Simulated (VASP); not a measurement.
# SiW8C8 in VASP: notebook

The runs below take SiW8C8 through single point, with PBE+D3(BJ).

Everything below comes from runs of VASP 6.6.1. Logs are shortened: lines on timing, memory, paths and dates and some standing lists are left out, and cuts for length are marked.

### Step 1. The cell of the first run

The cell holds a slab with vacuum, 17 atoms: a = 5.698 Å, b = 5.698 Å, c = 15.196 Å, α = 90.00°, β = 90.00°, γ = 120.00°.

### Step 2. Single point, PBE+D3(BJ)

Contents of INCAR:

```
SYSTEM = SiW8C8
ALGO = Normal
EDIFF = 1E-7
ENCUT = 520
GGA = PE
ISIF = 2
ISMEAR = -1
IVDW = 12
LASPH = .TRUE.
LCHARG = .FALSE.
LREAL = Auto
LWAVE = .FALSE.
NBANDS = 88
NELM = 80
PREC = Accurate
SIGMA = 0.1
```

Contents of KPOINTS:

```
k-points
0
G
  4 4 1
  0 0 0
```

Contents of POSCAR:

```
SiW8C8
1.0
    5.6981000000      0.0000000000      0.0000000000
   -2.8490500000      4.9346990000      0.0000000000
    0.0000000000      0.0000000000     15.1955600000
W C Si
8 8 1
Direct
    0.0000000000      0.0000000000      0.0658086968
   -0.0016773913     -0.0008486840      0.2574298677
    0.0000000507      0.5000001013      0.0658086968
    0.0000091600      0.4999919955      0.2463638721
    0.5000000000      0.0000000000      0.0658086968
    0.5008580696     -0.0008478734      0.2574301967
    0.5000000507      0.5000001013      0.0658086968
    0.5008576937      0.5016844999      0.2574262482
    0.3333384091      0.1666754142      0.1556598112
    0.3333363530      0.1666460305      0.3322962102
    0.3368270138      0.6684154393      0.1536854186
    0.3155194864      0.6577436638      0.3389397298
    0.8315881577      0.1631763153      0.1536827863
    0.8422611374      0.1844906852      0.3389409143
    0.8315874937      0.6684146287      0.1536856161
    0.8422589855      0.6577406241      0.3389395981
    0.0000161004      0.4999960484      0.4089042457
```

Potentials or basis: VASP PAW PBE potentials, release 64 (W_sv, C, Si).

On the command line:

```
$ cat potpaw_PBE.64/W_sv/POTCAR potpaw_PBE.64/C/POTCAR potpaw_PBE.64/Si/POTCAR > POTCAR
$ mpirun -np 1 vasp_std > vasp.out
```

OUTCAR:

```text
SYSTEM = SiW8C8
   EDIFF = 1E-7
   ENCUT = 520
   GGA = PE
   ISIF = 2
   ISMEAR = -1
   IVDW = 12
   LASPH = .TRUE.
   LREAL = Auto
   NELM = 80
   PREC = Accurate
 IVDW          = 12

 ion  position               nearest neighbor table
   1  0.000  0.000  0.066-  13 2.11  15 2.11   9 2.14   7 2.85   3 2.85   5 2.85   5 2.85   3 2.85
                             7 2.85   2 2.91
   2  0.998  0.999  0.257-  10 2.01  14 2.09  16 2.09   9 2.26  15 2.27  13 2.27   6 2.83   8 2.83
                             4 2.85   4 2.85   8 2.86   6 2.86   1 2.91
   3  0.000  0.500  0.066-  13 2.13  11 2.13  15 2.13   4 2.74   5 2.85   1 2.85   7 2.85   7 2.85
                             1 2.85   5 2.85
   4  0.000  0.500  0.246-  16 2.10  14 2.10  12 2.10  11 2.18  13 2.18  15 2.18  17 2.47   3 2.74
                             6 2.85   8 2.85   2 2.85   8 2.85   2 2.85   6 2.85
   5  0.500  0.000  0.066-  13 2.11  11 2.11   9 2.14   3 2.85   7 2.85   1 2.85   1 2.85   7 2.85
                             3 2.85   6 2.91
   6  0.501  0.999  0.257-  10 2.01  14 2.09  12 2.09   9 2.26  11 2.27  13 2.27   2 2.83   8 2.83
                             4 2.85   4 2.85   8 2.86   2 2.86   5 2.91
   7  0.500  0.500  0.066-  15 2.11  11 2.11   9 2.14   1 2.85   5 2.85   3 2.85   3 2.85   5 2.85
                             1 2.85   8 2.91
   8  0.501  0.502  0.257-  10 2.01  12 2.09  16 2.09   9 2.26  15 2.27  11 2.27   2 2.83   6 2.83
                             4 2.85   4 2.85   6 2.86   2 2.86   7 2.91
   9  0.333  0.167  0.156-   7 2.14   5 2.14   1 2.14   8 2.26   2 2.26   6 2.26
  10  0.333  0.167  0.332-   2 2.01   6 2.01   8 2.01
  11  0.337  0.668  0.154-   5 2.11   7 2.11   3 2.13   4 2.18   6 2.27   8 2.27
  12  0.316  0.658  0.339-  17 1.89   8 2.09   6 2.09   4 2.10
  13  0.832  0.163  0.154-   1 2.11   5 2.11   3 2.13   4 2.18   6 2.27   2 2.27
  14  0.842  0.184  0.339-  17 1.89   2 2.09   6 2.09   4 2.10
  15  0.832  0.668  0.154-   1 2.11   7 2.11   3 2.13   4 2.18   8 2.27   2 2.27
  16  0.842  0.658  0.339-  17 1.89   8 2.09   2 2.09   4 2.10
  17  0.000  0.500  0.409-  16 1.89  14 1.89  12 1.89   4 2.47

  LATTYP: Found a hexagonal cell.
 ALAT       =     5.6981000000
 C/A-ratio  =     2.6667766448

  Lattice vectors:

 A1 = (   5.6981000000,   0.0000000000,   0.0000000000)
 A2 = (  -2.8490500000,   4.9346990000,   0.0000000000)
 A3 = (   0.0000000000,   0.0000000000,  15.1955600000)

Analysis of symmetry for initial positions (statically):
=====================================================================
 Subroutine PRICEL returns:
 Original cell was already a primitive cell.

 Routine SETGRP: Setting up the symmetry group for a
 hexagonal supercell.

 Subroutine GETGRP returns: Found  1 space group operations
 (whereof  1 operations were pure point group operations)
 out of a pool of 24 trial point group operations.

The static configuration has the point symmetry C_1 .

Analysis of symmetry for dynamics (positions and initial velocities):
=====================================================================
 Subroutine PRICEL returns:
 Original cell was already a primitive cell.

 Routine SETGRP: Setting up the symmetry group for a
 hexagonal supercell.

 Subroutine GETGRP returns: Found  1 space group operations
 (whereof  1 operations were pure point group operations)
 out of a pool of 24 trial point group operations.

The dynamic configuration has the point symmetry C_1 .

 Subroutine INISYM returns: Found  1 space group operations
 (whereof  1 operations are pure point group operations),
 and found     1 'primitive' translations

----------------------------------------------------------------------------------------

                                     Primitive cell

  volume of cell :     427.2750

  direct lattice vectors                    reciprocal lattice vectors
     5.698100000  0.000000000  0.000000000     0.175497096  0.101323303  0.000000000
    -2.849050000  4.934699000  0.000000000     0.000000000  0.202646605  0.000000000
     0.000000000  0.000000000 15.195560000     0.000000000  0.000000000  0.065808697

  length of vectors
     5.698100000  5.698099694 15.195560000     0.202646594  0.202646605  0.065808697

  position of ions in fractional coordinates (direct lattice)
     0.000000000  0.000000000  0.065808697
     0.998322609  0.999151316  0.257429868
     0.000000051  0.500000101  0.065808697
     0.000009160  0.499991995  0.246363872
     0.500000000  0.000000000  0.065808697
     0.500858070  0.999152127  0.257430197
[... 9 lines left out ...]
     0.842258986  0.657740624  0.338939598
     0.000016100  0.499996048  0.408904246

  ion indices of the primitive-cell ions
   primitive index   ion index
                 1           1
                 2           2
                 3           3
                 4           4
                 5           5
                 6           6
[... 9 lines left out ...]
                16          16
                17          17

----------------------------------------------------------------------------------------

 KPOINTS: k-points

Automatic generation of k-mesh.
 Grid dimensions read from file:
 generate k-points for:    4    4    1

 Generating k-lattice:

  Cartesian coordinates                     Fractional coordinates (reciprocal lattice)
     0.043874274  0.025330826  0.000000000     0.250000000 -0.000000000  0.000000000
     0.000000000  0.050661651  0.000000000     0.000000000  0.250000000  0.000000000
     0.000000000  0.000000000  0.065808697     0.000000000  0.000000000  1.000000000

  Length of vectors
     0.050661649  0.050661651  0.065808697

  Shift w.r.t. Gamma in fractional coordinates (k-lattice)
     0.000000000  0.000000000  0.000000000

 Subroutine IBZKPT returns following result:
 ===========================================

 Found     10 irreducible k-points:

 Following reciprocal coordinates:
            Coordinates               Weight
  0.000000  0.000000  0.000000      1.000000
  0.250000 -0.000000  0.000000      2.000000
  0.000000  0.250000  0.000000      2.000000
 -0.250000  0.250000  0.000000      2.000000
  0.500000 -0.000000  0.000000      1.000000
  0.000000  0.500000  0.000000      1.000000
  0.500000  0.500000  0.000000      1.000000
  0.250000  0.250000  0.000000      2.000000
 -0.250000  0.500000  0.000000      2.000000
  0.500000  0.250000  0.000000      2.000000
   k-points           NKPTS =     10   k-points in BZ     NKDIM =     10   number of bands    NBANDS=     88
   number of dos      NEDOS =    301   number of ions     NIONS =     17
   total plane-waves  NPLWV = 211680
   dimension x,y,z NGX =    42 NGY =   42 NGZ =  120
   dimension x,y,z NGXF=    84 NGYF=   84 NGZF=  240
   ions per type =               8   8   1
   NGX,Y,Z   is equivalent  to a cutoff of  12.25, 12.25, 13.13 a.u.
   NGXF,Y,Z  is equivalent  to a cutoff of  24.51, 24.51, 26.26 a.u.
 SYSTEM =  SiW8C8
   PREC   = accura    normal or accurate (medium, high low for compatibility)
   ISTART =      0    job   : 0-new  1-cont  2-samecut
   ICHARG =      2    charge: 1-file 2-atom 10-const
   ISPIN  =      1    spin polarized calculation?
   LNONCOLLINEAR =      F non collinear calculations
   LSORBIT =      F    spin-orbit coupling
   LASPH  =      T    aspherical Exc in radial PAW
   ENCUT  =  520.0 eV  38.22 Ry    6.18 a.u.  10.59 10.59 28.25*2*pi/ulx,y,z
   NELM   =     80;   NELMIN=  2; NELMDL= -5     # of ELM steps
   EDIFF  = 0.1E-06   stopping-criterion for ELM
   LREAL  =      T    real-space projection
   EDIFFG = 0.1E-05   stopping-criterion for IOM
   NSW    =      0    number of steps for IOM
   IBRION =     -1    ionic relax: 0-MD 1-quasi-New 2-CG
   NFREE  =      0    steps in history (QN), initial steepest desc. (CG)
   ISIF   =      2    stress and relaxation
   ISYM   =      2    0-nonsym 1-usesym 2-fastsym
   POTIM  = 0.5000    time-step for ionic-motion
   TEBEG  =    0.0;   TEEND  =   0.0 temperature during run
   PSTRESS=    0.0 pullay stress
   NELECT =     148.0000    total number of electrons
   NUPDOWN=      -1.0000    fix difference up-down
   EMIN   =  10.00;   EMAX   =-10.00  energy-range for DOS
   EFERMI =   0.00;   METHOD = LEGACY
   ISMEAR =    -1;   SIGMA  =   0.10  broadening in eV -4-tet -1-fermi 0-gaus
   EFERMI_NEDOS =   21; number of points for ismear=-14 and -15
   IALGO  =     38    algorithm
   IMIX   =      4    mixing-type and parameters
     AMIX     =   0.40;   BMIX     =  1.00
     AMIX_MAG =   1.60;   BMIX_MAG =  1.00
  volume/ion in A,a.u.               =      25.13       169.61
  Fermi-wavevector in a.u.,A,eV,Ry     =   1.149722  2.172660 17.985013  1.321861
  Thomas-Fermi vector in A             =   2.286390
   LORBIT       =      0    0 simple, 1 ext, 2 COOP (PROOUT), +10 PAW based schemes
   GGA     = PE    functional components
   LHFCALC =     F    Hartree Fock is set to
   AEXX    =    0.0000 exact exchange contribution
   IVDW    =    12    specifies the selected vdW correction
   LEPSILON=     F    determine dielectric tensor
   LRPA    =     F    only Hartree local field effects (RPA)
 non-spin polarized calculation
  energy-cutoff  :      520.00
  volume of cell :      427.27
 maximum number of plane-waves:     11565
   NGX = 21   NGY = 21   NGZ = 57

 number of electron     148.0000014 magnetization

 Free energy of the ion-electron system (eV)
  ---------------------------------------------------
  ext. energy  EPLUGINS =         0.00000000
  ---------------------------------------------------
  free energy    TOTEN  =      -170.00361662 eV

  energy without entropy =     -169.77573630  energy(sigma->0) =     -169.88967646

 E-fermi :   1.5336     XC(G=0):  -7.0197

 val. band max:        1.4230435970   @ k =   0.5000   0.2500   0.0000
 cond. band min:       1.5819570869   @ k =   0.2500  -0.0000   0.0000
 fundamental gap:      0.1589134899
 Fermi energy:         1.5335616091

 k-point     1 :       0.0000    0.0000    0.0000
  band No.  band energies     occupation
      1     -72.2368      2.00000
      2     -72.1691      2.00000
      3     -72.1691      2.00000
      4     -72.1463      2.00000
      5     -72.0376      2.00000
      6     -71.9752      2.00000
[... 879 lines left out ...]
     85       4.2077      0.00000
     86       4.7424      0.00000
 [bands above 86 left out]

------------------------ aborting loop because EDIFF is reached ----------------------------------------

 Edisp (eV)   -5.15173

 E8    (eV) :    -2.4321

  FORCE on cell =-STRESS in cart. coord.  units (eV):
  Direction    XX          YY          ZZ          XY          YZ          ZX
  --------------------------------------------------------------------------------------
  -------------------------------------------------------------------------------------
  Total      11.94311    11.94405     0.80153    -0.00078     0.00084    -0.00326
  in kB      44.78377    44.78728     3.00555    -0.00292     0.00314    -0.01223
  external pressure =       30.86 kB  Pullay stress =        0.00 kB

 VOLUME and BASIS-vectors are now :
 -----------------------------------------------------------------------------
  energy-cutoff  :      520.00
  volume of cell :      427.27
      direct lattice vectors                 reciprocal lattice vectors
     5.698100000  0.000000000  0.000000000     0.175497096  0.101323303  0.000000000
    -2.849050000  4.934699000  0.000000000     0.000000000  0.202646605  0.000000000
     0.000000000  0.000000000 15.195560000     0.000000000  0.000000000  0.065808697

 POSITION                                       TOTAL-FORCE (eV/Angst)
 -----------------------------------------------------------------------------------
      0.00000      0.00000      1.00000         0.084498      0.048592      0.252747
      2.84191      4.93051      3.91179        -0.013466     -0.007531     -0.015734
     -1.42452      2.46735      1.00000         0.000126      0.000122     -1.002085
     -1.42445      2.46731      3.74364        -0.000074      0.000430     -0.000493
      2.84905      0.00000      1.00000        -0.084174      0.048604      0.252768
      0.00731      4.93051      3.91180         0.012607     -0.007616     -0.016032
[... 9 lines left out ...]
      2.92534      3.24575      5.15038        -0.014738      0.008487      0.057294
     -1.42442      2.46733      6.21353         0.000003     -0.000100      0.018804
 -----------------------------------------------------------------------------------
    total drift:                               -0.001169      0.001119      0.036565

  FREE ENERGIE OF THE ION-ELECTRON SYSTEM (eV)
  ---------------------------------------------------
  free  energy   TOTEN  =      -175.1553506556 eV

  energy  without entropy=     -174.9274703379  energy(sigma->0) =     -175.04141050
```

Run time: 32 min. Hardware: 1 thread of Intel Xeon 8259CL, shared host; peak memory 0.6 GiB.

What came out:

```yaml
Free_energy: -175.1554 eV
Largest_force: 1.002 eV/Å
Band_gap_on_the_k_mesh: zero (bands 74 and 75 overlap by 0.81 eV)
Dispersion_energy_per_atom: -0.303 eV
```

Forces in eV/Å, atoms in the order of the input:
```
W    0.084  0.049  0.253
W   -0.013 -0.008 -0.016
W    0.000  0.000 -1.002
W    0.000  0.000  0.000
W   -0.084  0.049  0.253
W    0.013 -0.008 -0.016
W    0.000 -0.097  0.252
W    0.000  0.015 -0.015
C    0.000 -0.001  0.003
C   -0.001  0.002  0.103
C    0.007  0.003 -0.002
C    0.014  0.008  0.058
C    0.000 -0.007 -0.002
C    0.000 -0.017  0.057
C   -0.006  0.003 -0.002
C   -0.015  0.008  0.057
Si   0.000  0.000  0.019
```

Caveat: there is no dipole correction, which matters where the two faces differ; spin-orbit coupling is left out, which moves the levels of the heavy elements.

[end of part 1 of 2]

The gap in the log of VASP goes by the Fermi energy; the results here count the filled bands.